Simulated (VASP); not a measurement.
ScSi5:

```
Sc Si
1.0
     4.97295    0.00000    0.00000
     0.00000    4.97295    0.00000
     0.00000    0.00000    4.61829
Sc Si
1 5
Cartesian
  2.4865 2.4865 2.3091
  0.0000 1.3409 2.8604
  1.3409 0.0000 1.7579
  3.6321 0.0000 1.7579
  0.0000 3.6321 2.8604
  0.0000 0.0000 0.0000
```

The cell was generated, and may not be a known phase.

```yaml
Program: VASP 6.6.1
Task: relaxation of cell and atoms
Functional: PBE
Potentials_or_basis: VASP PAW PBE potentials, release 64 (Sc_sv, Si)
Cutoff: 500 eV
k_mesh: 4 × 4 × 4
Occupations: gaussian, width 0.1 eV
Spin: no spin polarisation
```

At the start: pressure 19.8 GPa; volume 19.04 Å³/atom.

**Question.** How do energy, volume and symmetry change on relaxing?

**Answer.** Over 12 steps the energy falls by 302.8 meV/atom and the volume is 22.66 Å³/atom (+19.1 %); space group P-4m2 (No. 115, to 0.1 Å) before and after.

Step by step:
| step | energy change (eV) | largest force (eV/Å) | pressure (GPa) | volume (Å³) |
| --- | --- | --- | --- | --- |
| 1 | 0.0000 | 3.8125 | 19.85 | 114.21 |
| 2 | -0.6853 | 2.3041 | -6.09 | 157.76 |
| 3 | -1.6661 | 0.7905 | 0.35 | 134.72 |
| 4 | -1.6668 | 0.7618 | 0.58 | 134.28 |
| 5 | -1.7400 | 0.3154 | -0.59 | 136.45 |
| 6 | -1.7497 | 0.2870 | -1.10 | 137.56 |
| 7 | -1.8018 | 0.1687 | -0.39 | 136.48 |
| 8 | -1.8123 | 0.1678 | 0.06 | 135.80 |
| 9 | -1.8124 | 0.1740 | 0.12 | 135.71 |
| 10 | -1.8162 | 0.0906 | -0.03 | 136.03 |
| 11 | -1.8163 | 0.0709 | -0.01 | 135.99 |
| 12 | -1.8169 | 0.0244 | -0.02 | 135.99 |

Final structure:
```cif
data_structure
_symmetry_space_group_name_H-M 'P 1'
_symmetry_Int_Tables_number 1
_cell_length_a 5.1488
_cell_length_b 5.1488
_cell_length_c 5.1297
_cell_angle_alpha 90.000
_cell_angle_beta 90.000
_cell_angle_gamma 90.000
_cell_volume 135.99
loop_
_atom_site_label
_atom_site_type_symbol
_atom_site_fract_x
_atom_site_fract_y
_atom_site_fract_z
_atom_site_occupancy
Sc1 Sc 0.50000 0.50000 0.50000 1
Si1 Si 0.00000 0.27957 0.64260 1
Si2 Si 0.27957 0.00000 0.35740 1
Si3 Si 0.72043 0.00000 0.35740 1
Si4 Si 0.00000 0.72043 0.64260 1
Si5 Si 0.00000 0.00000 0.00000 1
```

Caveat: the volume moved by over 15 % at a fixed basis, so the end points are rough; an odd number of electrons without spin polarisation forces a metal; a magnetic or distorted state may lie lower.

Time and hardware: the PBE cell relaxation behind this (6 atoms in its input) took 6.7 min of wall time on one MPI rank of Intel Xeon 8481C. Launch command: `mpirun -np 1 vasp_std > vasp.out`. The host was shared with other jobs, which can slow a run.
